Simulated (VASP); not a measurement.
The system is SrAlO.

```xyz
3
Lattice="3.9151 0.0000 0.0000 -1.9575 3.3906 0.0000 0.0000 0.0000 4.6436" Properties=species:S:1:pos:R:3 pbc="T T T"
Sr    1.9575    1.1302    0.0000
Al    0.0000    0.0000    2.3218
O     0.0000    2.2604    2.3218
```

The cell was generated, and may not be a known phase.

* Program: VASP 6.6.1
* Task: relaxation of cell and atoms
* Functional: PBE
* Potentials or basis: VASP PAW PBE potentials, release 64 (Sr_sv, Al, O)
* Cutoff: 600 eV
* k mesh: 6 × 6 × 4
* Occupations: gaussian, width 0.2 eV
* Spin: no spin polarisation

At the start: pressure -1.1 GPa; volume 20.55 Å³/atom.

Where does the relaxation end?

Over 5 steps the energy falls by 20.2 meV/atom and the volume is 20.20 Å³/atom (-1.7 %); space group P-6m2 (No. 187, to 0.1 Å) before and after.

The path:
```
step  energy change (eV)  largest force (eV/Å)  pressure (GPa)  volume (Å³)
   1              0.0000                0.0000           -1.10        61.64
   2             -0.0175                0.0000           -0.05        60.39
   3             -0.0245                0.0000            1.18        59.07
   4             -0.0390                0.0000            0.80        59.49
   5             -0.0606                0.0000           -0.11        60.61
```

Final structure:
```cif
data_structure
_symmetry_space_group_name_H-M 'P 1'
_symmetry_Int_Tables_number 1
_cell_length_a 3.7210
_cell_length_b 3.7210
_cell_length_c 5.0547
_cell_angle_alpha 90.000
_cell_angle_beta 90.000
_cell_angle_gamma 120.000
_cell_volume 60.61
loop_
_atom_site_label
_atom_site_type_symbol
_atom_site_fract_x
_atom_site_fract_y
_atom_site_fract_z
_atom_site_occupancy
Sr1 Sr 0.66667 0.33333 0.00000 1
Al1 Al 0.00000 0.00000 0.50000 1
O1 O 0.33333 0.66667 0.50000 1
```

The PBE cell relaxation behind this (3 atoms in its input) took 66 s of wall time on one MPI rank of Intel Xeon 8481C. Command: `mpirun -np 1 vasp_std > vasp.out`. The host was shared, so the time is rough.
